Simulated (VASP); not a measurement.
# Na (P2_1/m) in VASP: a series of runs

Runs on Na. Level: LDA. Tasks: single point.

Everything below comes from runs of VASP 6.6.1. Logs are shortened: lines on timing, memory, paths and dates and some standing lists are left out, and cuts for length are marked.

**1. The cell of the first run**

The structure is monoclinic, space group P2_1/m (No. 11). The conventional cell has a = 3.621 Å, b = 5.898 Å, c = 3.621 Å, α = 90.00°, β = 120.00°, γ = 90.00°. Na (site symmetry m) has 12 Na at 3.25 to 4.16 Å within 4.3 Å.

**2. Single point, LDA (atoms displaced along a vibrational mode)**

The input, INCAR:

```
PREC     = Accurate       # precision mode
ENCUT    = 520            # plane-wave cutoff, eV
EDIFF    = 1E-7           # SCF threshold, eV
ISMEAR   = 0              # smearing method
SIGMA    = 0.15           # smearing width, eV
LREAL    = F              # projectors in reciprocal space
LASPH    = T              # aspherical terms in the spheres
NELM     = 60             # most SCF steps
ALGO     = Fast           # electronic algorithm
ISIF     = 2              # what is computed and relaxed
LWAVE    = F              # write WAVECAR
LCHARG   = T              # write CHGCAR
LELF     = T              # ELF
LVHAR    = T            
NBANDS   = 14             # bands
```

The input, KPOINTS:

```
regular mesh
0
Gamma
  15 15 8
```

The input, POSCAR:

```
Na
1.0
    3.6209798977      0.0000000000      0.0000000000
   -1.8104899489      3.1358605780      0.0000000000
    0.0000000000      0.0000000000      5.8981745703
Na
2
Direct
    0.2044455700      0.6666666667      0.2500000000
    0.7955544300      0.3333333333      0.7500000000
```

Potentials or basis: VASP PAW LDA potentials, release 64 (Na_pv).

On the command line:

```
$ cat potpaw_LDA.64/Na_pv/POTCAR > POTCAR
$ mpirun -np 1 vasp_std > vasp.out
```

OUTCAR:

```text
PREC = Accurate
   ENCUT = 520
   EDIFF = 1E-7
   ISMEAR = 0
   LREAL = F
   LASPH = T
   NELM = 60
   ISIF = 2

 ion  position               nearest neighbor table
   1  0.204  0.667  0.250-
   2  0.796  0.333  0.750-

  LATTYP: Found a hexagonal cell.
 ALAT       =     3.6209798977
 C/A-ratio  =     1.6288890679

  Lattice vectors:

 A1 = (   3.6209798977,   0.0000000000,   0.0000000000)
 A2 = (  -1.8104899489,   3.1358605780,   0.0000000000)
 A3 = (   0.0000000000,   0.0000000000,   5.8981745703)

Analysis of symmetry for initial positions (statically):
=====================================================================
 Subroutine PRICEL returns:
 Original cell was already a primitive cell.

 Routine SETGRP: Setting up the symmetry group for a
 hexagonal supercell.

 Subroutine GETGRP returns: Found  4 space group operations
 (whereof  2 operations were pure point group operations)
 out of a pool of 24 trial point group operations.

The static configuration has the point symmetry S_2 .
 The point group associated with its full space group is C_2h.

Analysis of symmetry for dynamics (positions and initial velocities):
=====================================================================
 Subroutine PRICEL returns:
 Original cell was already a primitive cell.

 Routine SETGRP: Setting up the symmetry group for a
 hexagonal supercell.

 Subroutine GETGRP returns: Found  4 space group operations
 (whereof  2 operations were pure point group operations)
 out of a pool of 24 trial point group operations.

The dynamic configuration has the point symmetry S_2 .
 The point group associated with its full space group is C_2h.

 Subroutine INISYM returns: Found  4 space group operations
 (whereof  2 operations are pure point group operations),
 and found     1 'primitive' translations

----------------------------------------------------------------------------------------

                                     Primitive cell

  volume of cell :      66.9731

  direct lattice vectors                    reciprocal lattice vectors
     3.620979898  0.000000000  0.000000000     0.276168338  0.159445864  0.000000000
    -1.810489949  3.135860578  0.000000000     0.000000000  0.318891728  0.000000000
     0.000000000  0.000000000  5.898174570     0.000000000  0.000000000  0.169543981

  length of vectors
     3.620979898  3.620979898  5.898174570     0.318891728  0.318891728  0.169543981

  position of ions in fractional coordinates (direct lattice)
[... 89 lines left out ...]
   PSTRESS=    0.0 pullay stress
   NELECT =      14.0000    total number of electrons
   NUPDOWN=      -1.0000    fix difference up-down
   EMIN   =  10.00;   EMAX   =-10.00  energy-range for DOS
   EFERMI =   0.00;   METHOD = LEGACY
   ISMEAR =     0;   SIGMA  =   0.15  broadening in eV -4-tet -1-fermi 0-gaus
   EFERMI_NEDOS =   21; number of points for ismear=-14 and -15
   IALGO  =     68    algorithm
   IMIX   =      4    mixing-type and parameters
     AMIX     =   0.40;   BMIX     =  1.00
     AMIX_MAG =   1.60;   BMIX_MAG =  1.00
  volume/ion in A,a.u.               =      33.49       225.98
  Fermi-wavevector in a.u.,A,eV,Ry     =   0.971592  1.836043 12.843783  0.943991
  Thomas-Fermi vector in A             =   2.101822
   LORBIT       =      0    0 simple, 1 ext, 2 COOP (PROOUT), +10 PAW based schemes
   GGA     = CA    functional components
   LHFCALC =     F    Hartree Fock is set to
   AEXX    =    0.0000 exact exchange contribution
   IVDW    =     0    specifies the selected vdW correction
   LEPSILON=     F    determine dielectric tensor
   LRPA    =     F    only Hartree local field effects (RPA)
 non-spin polarized calculation
 RMM-DIIS sequential band-by-band and
 Gauss-broadening in eV      SIGMA  =   0.15
  energy-cutoff  :      520.00
  volume of cell :       66.97
 maximum number of plane-waves:      1834
   NGX = 13   NGY = 13   NGZ = 21

 number of electron      14.0000006 magnetization

 Free energy of the ion-electron system (eV)
  ---------------------------------------------------
  ext. energy  EPLUGINS =         0.00000000
  ---------------------------------------------------
  free energy    TOTEN  =        -2.86305060 eV

  energy without entropy =       -2.85149233  energy(sigma->0) =       -2.85727146

 E-fermi :   0.4747     XC(G=0):  -7.0177

 val. band max:        0.4699524594   @ k =  -0.0667   0.1333   0.1250
 cond. band min:       0.4785825105   @ k =   0.2667   0.0000   0.2500
 fundamental gap:      0.0086300511
 Fermi energy:         0.4746967812

 k-point     1 :       0.0000    0.0000    0.0000
  band No.  band energies     occupation
      1     -24.5132      2.00000
      2     -24.4524      2.00000
      3     -24.4406      2.00000
      4     -24.4402      2.00000
      5     -24.4377      2.00000
      6     -24.4344      2.00000
      7      -3.0429      2.00000
      8       1.0563      0.00000
      9       1.5082      0.00000
     10      10.7735      0.00000
     11      10.9368      0.00000
     12      11.4049      0.00000
     13      11.5509      0.00000
     14      11.7686      0.00000
[... 377 lines left out ...]
      1     -24.5118      2.00000
      2     -24.4542      2.00000
      3     -24.4454      2.00000
      4     -24.4419      2.00000
      5     -24.4382      2.00000
      6     -24.4377      2.00000
      7      -2.8314      2.00000
      8       1.2403      0.00000
      9       1.7153      0.00000
     10       8.7745      0.00000
     11       8.9008      0.00000
     12      11.3863      0.00000
     13      11.8215      0.00000
     14      12.3443      0.00000

 [... further k-points ...]

------------------------ aborting loop because EDIFF is reached ----------------------------------------

  FORCE on cell =-STRESS in cart. coord.  units (eV):
  Direction    XX          YY          ZZ          XY          YZ          ZX
  --------------------------------------------------------------------------------------
  -------------------------------------------------------------------------------------
  Total       -0.2168235     -0.0643777      0.2506087      0.2231490      0.0000000      0.0000000
  in kB       -5.1870035     -1.5400891      5.9952354      5.3383255      0.0000000      0.0000000
  external PRESSURE =      -0.2439524 kB  Pullay stress =       0.0000000 kB

 VOLUME and BASIS-vectors are now :
 -----------------------------------------------------------------------------
  energy-cutoff  :      520.00
  volume of cell :       66.97
      direct lattice vectors                 reciprocal lattice vectors
     3.620979898  0.000000000  0.000000000     0.276168338  0.159445864  0.000000000
    -1.810489949  3.135860578  0.000000000     0.000000000  0.318891728  0.000000000
     0.000000000  0.000000000  5.898174570     0.000000000  0.000000000  0.169543981

 POSITION                                       TOTAL-FORCE (eV/Angst)
 -----------------------------------------------------------------------------------
     -0.46670      2.09057      1.47454         0.084636      0.089680     -0.000000
      2.27719      1.04529      4.42363        -0.084636     -0.089680      0.000000
 -----------------------------------------------------------------------------------
    total drift:                                0.000000      0.000000     -0.000000

  FREE ENERGIE OF THE ION-ELECTRON SYSTEM (eV)
  ---------------------------------------------------
  free  energy   TOTEN  =        -2.8630506022 eV

  energy  without entropy=       -2.8514923265  energy(sigma->0) =       -2.85727146
```

OSZICAR:

```text
N       E                     dE             d eps       ncg     rms          rms(c)
DAV:   1     0.100517011149E+03    0.10052E+03   -0.77083E+03 15820   0.979E+02
DAV:   2     0.873533021126E+00   -0.99643E+02   -0.98483E+02 16492   0.280E+02
DAV:   3    -0.281776729197E+01   -0.36913E+01   -0.36880E+01 19984   0.608E+01
DAV:   4    -0.286701888478E+01   -0.49252E-01   -0.49250E-01 17488   0.759E+00
DAV:   5    -0.286808331237E+01   -0.10644E-02   -0.10644E-02 19888   0.111E+00    0.299E-01
RMM:   6    -0.286494287512E+01    0.31404E-02   -0.12573E-03 20132   0.412E-01    0.194E-01
RMM:   7    -0.286304918915E+01    0.18937E-02   -0.17254E-03 20373   0.397E-01    0.322E-02
RMM:   8    -0.286303659413E+01    0.12595E-04   -0.45931E-04 19685   0.373E-01    0.581E-03
RMM:   9    -0.286304696119E+01   -0.10367E-04   -0.11227E-04 23290   0.125E-01    0.467E-03
RMM:  10    -0.286304994677E+01   -0.29856E-05   -0.33997E-05 20908   0.103E-01    0.391E-03
RMM:  11    -0.286304987752E+01    0.69256E-07   -0.12056E-05 21861   0.438E-02    0.398E-04
RMM:  12    -0.286305033152E+01   -0.45400E-06   -0.45364E-06 19894   0.297E-02    0.763E-04
RMM:  13    -0.286305050147E+01   -0.16994E-06   -0.77885E-07 13504   0.123E-02    0.145E-03
RMM:  14    -0.286305074221E+01   -0.24075E-06   -0.30472E-07 12927   0.852E-03    0.235E-03
RMM:  15    -0.286305060073E+01    0.14148E-06   -0.12511E-07  9140   0.488E-03    0.177E-03
RMM:  16    -0.286305060222E+01   -0.14868E-08   -0.32371E-08  8684   0.251E-03
   1 F= -.28630506E+01 E0= -.28572715E+01  d E =-.115583E-01
```

Run time: 3.2 min. Hardware: 1 thread of Intel Xeon 6975P-C (Granite Rapids), shared host; peak memory 0.46 GiB.

What came out:

```
Free energy            : -2.8631 eV
Pressure               : 0.0 GPa
Largest force          : 0.123 eV/Å
Band gap on the k mesh : zero (bands 7 and 8 overlap by 4.62 eV)
```

Forces in eV/Å, atoms in the order of the input:
```
Na   0.085  0.090  0.000
Na  -0.085 -0.090  0.000
```

Caveat: the cell differs from its parent crystal (atoms displaced along a vibrational mode).

**3. Single point, LDA (atoms displaced along a vibrational mode, the cell strained)**

The input, INCAR:

```
  PREC = Accurate
  ENCUT = 520
  EDIFF = 1E-6
  ISMEAR = 0
  SIGMA = 0.15
  LREAL = F
  LASPH = T
  NELM = 60
  ALGO = Fast
  ISIF = 2
  LWAVE = F
  LCHARG = F
  GGA = CA
  NBANDS = 14
```

The input, KPOINTS:

```
Automatic mesh
0
Gamma
  15 15 8
```

The input, POSCAR:

```
Na
1.0
    3.6691389303      0.0000000000      0.0000000000
   -1.8345694652      3.1775675237      0.0000000000
    0.0000000000      0.0000000000      5.8981745703
Na
2
Direct
    0.1400154968      0.6666666667      0.2500000000
    0.8599845032      0.3333333333      0.7500000000
```

Potentials or basis: VASP PAW LDA potentials, release 64 (Na_pv).

On the command line:

```
$ cat potpaw_LDA.64/Na_pv/POTCAR > POTCAR
$ mpirun -np 1 vasp_std > vasp.out
```

OUTCAR:

```text
PREC = Accurate
   ENCUT = 520
   EDIFF = 1E-6
   ISMEAR = 0
   LREAL = F
   LASPH = T
   NELM = 60
   ISIF = 2
   GGA = CA

 ion  position               nearest neighbor table
   1  0.140  0.667  0.250-
   2  0.860  0.333  0.750-

  LATTYP: Found a hexagonal cell.
 ALAT       =     3.6691389303
 C/A-ratio  =     1.6075091956

  Lattice vectors:

 A1 = (   3.6691389303,   0.0000000000,   0.0000000000)
 A2 = (  -1.8345694652,   3.1775675237,   0.0000000000)
 A3 = (   0.0000000000,   0.0000000000,   5.8981745703)

Analysis of symmetry for initial positions (statically):
=====================================================================
 Subroutine PRICEL returns:
 Original cell was already a primitive cell.

 Routine SETGRP: Setting up the symmetry group for a
 hexagonal supercell.

 Subroutine GETGRP returns: Found  4 space group operations
 (whereof  2 operations were pure point group operations)
 out of a pool of 24 trial point group operations.

The static configuration has the point symmetry S_2 .
 The point group associated with its full space group is C_2h.

Analysis of symmetry for dynamics (positions and initial velocities):
=====================================================================
 Subroutine PRICEL returns:
 Original cell was already a primitive cell.

 Routine SETGRP: Setting up the symmetry group for a
 hexagonal supercell.

 Subroutine GETGRP returns: Found  4 space group operations
 (whereof  2 operations were pure point group operations)
 out of a pool of 24 trial point group operations.

The dynamic configuration has the point symmetry S_2 .
 The point group associated with its full space group is C_2h.

 Subroutine INISYM returns: Found  4 space group operations
 (whereof  2 operations are pure point group operations),
 and found     1 'primitive' translations
[... 120 lines left out ...]
   GGA     = CA    functional components
   LHFCALC =     F    Hartree Fock is set to
   AEXX    =    0.0000 exact exchange contribution
   IVDW    =     0    specifies the selected vdW correction
   LEPSILON=     F    determine dielectric tensor
   LRPA    =     F    only Hartree local field effects (RPA)
 non-spin polarized calculation
 RMM-DIIS sequential band-by-band and
 Gauss-broadening in eV      SIGMA  =   0.15
  energy-cutoff  :      520.00
  volume of cell :       68.77
 maximum number of plane-waves:      1870
   NGX = 13   NGY = 13   NGZ = 21

 number of electron      14.0000002 magnetization

 Free energy of the ion-electron system (eV)
  ---------------------------------------------------
  ext. energy  EPLUGINS =         0.00000000
  ---------------------------------------------------
  free energy    TOTEN  =        -2.82221802 eV

  energy without entropy =       -2.81055477  energy(sigma->0) =       -2.81638639

 E-fermi :   0.3953     XC(G=0):  -6.9394

 val. band max:        0.3952687776   @ k =   0.0667   0.4000  -0.3750
 cond. band min:       0.3961514225   @ k =   0.4000   0.0667   0.3750
 fundamental gap:      0.0008826449
 Fermi energy:         0.3953197091

 k-point     1 :       0.0000    0.0000    0.0000
  band No.  band energies     occupation
      1     -24.6555      2.00000
      2     -24.5764      2.00000
      3     -24.5691      2.00000
      4     -24.5690      2.00000
      5     -24.5640      2.00000
      6     -24.5606      2.00000
      7      -3.0625      2.00000
      8       1.0322      0.00000
      9       1.4945      0.00000
     10      10.4735      0.00000
     11      10.7329      0.00000
     12      10.9025      0.00000
     13      11.1570      0.00000
     14      11.2517      0.00000
[... 377 lines left out ...]
      1     -24.6543      2.00000
      2     -24.5786      2.00000
      3     -24.5735      2.00000
      4     -24.5703      2.00000
      5     -24.5641      2.00000
      6     -24.5632      2.00000
      7      -2.8567      2.00000
      8       1.2117      0.00000
      9       1.6960      0.00000
     10       8.4128      0.00000
     11       8.6925      0.00000
     12      11.0823      0.00000
     13      11.2050      0.00000
     14      11.9267      0.00000

 [... further k-points ...]

------------------------ aborting loop because EDIFF is reached ----------------------------------------

  FORCE on cell =-STRESS in cart. coord.  units (eV):
  Direction    XX          YY          ZZ          XY          YZ          ZX
  --------------------------------------------------------------------------------------
  -------------------------------------------------------------------------------------
  Total       -0.4353880     -0.1622611      0.4506090      0.1504923      0.0000000      0.0000000
  in kB      -10.1440293     -3.7804931     10.4986607      3.5062947      0.0000000      0.0000000
  external PRESSURE =      -1.1419539 kB  Pullay stress =       0.0000000 kB

 VOLUME and BASIS-vectors are now :
 -----------------------------------------------------------------------------
  energy-cutoff  :      520.00
  volume of cell :       68.77
      direct lattice vectors                 reciprocal lattice vectors
     3.669138930  0.000000000  0.000000000     0.272543509  0.157353068  0.000000000
    -1.834569465  3.177567524  0.000000000     0.000000000  0.314706137  0.000000000
     0.000000000  0.000000000  5.898174570     0.000000000  0.000000000  0.169543981

 POSITION                                       TOTAL-FORCE (eV/Angst)
 -----------------------------------------------------------------------------------
     -0.70931      2.11838      1.47454         0.058644      0.156533     -0.000000
      2.54388      1.05919      4.42363        -0.058644     -0.156533      0.000000
 -----------------------------------------------------------------------------------
    total drift:                               -0.000000      0.000000      0.000000

  FREE ENERGIE OF THE ION-ELECTRON SYSTEM (eV)
  ---------------------------------------------------
  free  energy   TOTEN  =        -2.8222180166 eV

  energy  without entropy=       -2.8105547700  energy(sigma->0) =       -2.81638639
```

stdout:

```text
POSCAR found type information on POSCAR Na
 POSCAR found :  1 types and       2 ions
 scaLAPACK will be used
 LDA part: xc-table for (Slater(with rela. corr.)+CA(PZ))
 , standard interpolation
 POSCAR, INCAR and KPOINTS ok, starting setup
 FFT: planning ... GRIDC
 FFT: planning ... GRID_SOFT
 FFT: planning ... GRID
 WAVECAR not read
 entering main loop
```

Wall time 2.5 min (1 thread of Intel Xeon 6975P-C (Granite Rapids), shared host); peak memory 0.46 GiB.

What came out:

```
Free energy            : -2.8222 eV
Pressure               : -0.1 GPa
Largest force          : 0.167 eV/Å
Band gap on the k mesh : zero (bands 7 and 8 overlap by 4.53 eV)
```

Forces on the atoms (eV/Å):
```
Na   0.059  0.157  0.000
Na  -0.059 -0.157  0.000
```

Stress tensor (GPa, compression positive):
```
-1.01  0.35  0.00
 0.35 -0.38  0.00
 0.00  0.00  1.05
```

Levels at points of the mesh, in eV from the Fermi level:
| k point | band 3 | band 4 | band 5 | band 6 | band 7 | band 8 | band 9 | band 10 | band 11 | band 12 |
| --- | --- | --- | --- | --- | --- | --- | --- | --- | --- | --- |
| (0.00, 0.00, 0.00) | -24.96 | -24.96 | -24.96 | -24.96 | -3.46 | 0.64 | 1.10 | 10.08 | 10.34 | 10.51 |
| (0.00, 0.00, 0.50) | -24.96 | -24.96 | -24.96 | -24.96 | -2.35 | -2.35 | 5.90 | 5.90 | 10.89 | 10.89 |

Caveat: the cell differs from its parent crystal (atoms displaced along a vibrational mode, the cell strained).

(Part 1 of 2 ends here.)
